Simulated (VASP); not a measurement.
# TaAl4: single point with PBE

TaAl4:

```
Ta Al
1.0
    -3.11843    3.11843    2.89678
     3.11843   -3.11843    2.89678
     3.11843    3.11843   -2.89678
Ta Al
1 4
Direct
  0.97929 0.97929 0.00000
  0.01902 0.49166 0.00000
  0.49166 0.01902 0.00000
  0.49166 0.49166 0.47264
  0.01902 0.01902 0.52736
```

```json
{
  "Program": "VASP 6.6.1",
  "Task": "single point",
  "Functional": "PBE",
  "Potentials or basis": "VASP PAW PBE potentials, release 64 (Ta_pv, Al)",
  "Cutoff": "500 eV",
  "k mesh": "10 × 10 × 10",
  "Occupations": "gaussian, width 0.1 eV",
  "Spin": "collinear spin, zero start",
  "Starting moments": "[0.0, 0.0, 0.0, 0.0, 0.0] μB",
  "Dipole correction": "no",
  "Further INCAR settings": "ALGO = Normal; EDIFF = 1e-06; NBANDS = 24"
}
```

- Pressure: 0.0 GPa
- Net moment: 0.00 μB per cell
- Valence electrons inside the program's atomic spheres: Ta 9.02; Al 0.80

Forces in eV/Å, atoms in the order of the input:
```
Ta   0.000  0.000 -0.002
Al   0.000  0.000  0.001
Al   0.000  0.000  0.001
Al   0.000  0.000  0.001
Al   0.000  0.000  0.001
```

Levels at points of the mesh, in eV from the Fermi level:
Spin up:
```csv
k point,band 9,band 10,band 11,band 12,band 13,band 14
"(0.00, 0.00, 0.00)",-0.27,-0.27,-0.16,-0.16,0.36,0.65
"(0.50, 0.00, 0.00)",-0.95,-0.53,-0.39,0.06,1.84,2.98
"(0.50, 0.50, 0.00)",-0.87,-0.61,-0.43,-0.34,1.40,2.35
"(0.50, 0.50, 0.50)",-2.94,-1.01,-0.73,-0.73,3.15,3.50
```
Spin down:
| k point | band 7 | band 8 | band 9 | band 10 | band 11 | band 12 | band 13 | band 14 | band 15 | band 16 |
| --- | --- | --- | --- | --- | --- | --- | --- | --- | --- | --- |
| (0.00, 0.00, 0.00) | -2.53 | -0.40 | -0.27 | -0.27 | -0.16 | -0.16 | 0.36 | 0.65 | 0.81 | 2.54 |
| (0.50, 0.00, 0.00) | -2.65 | -2.08 | -0.95 | -0.53 | -0.39 | 0.06 | 1.84 | 2.98 | 3.06 | 3.27 |
| (0.50, 0.50, 0.00) | -2.28 | -2.00 | -0.87 | -0.61 | -0.43 | -0.34 | 1.40 | 2.35 | 3.21 | 3.57 |
| (0.50, 0.50, 0.50) | -3.67 | -3.07 | -2.94 | -1.01 | -0.73 | -0.73 | 3.15 | 3.50 | 3.57 | 4.97 |

Wall time 9.1 min on 1 thread of Oxide Virtual Turin-like Processor (shared host), peak memory 0.51 GiB.

Caveat: no moment was typed at the start, so none could form; spin-orbit coupling is left out, which moves the levels of the heavy elements.
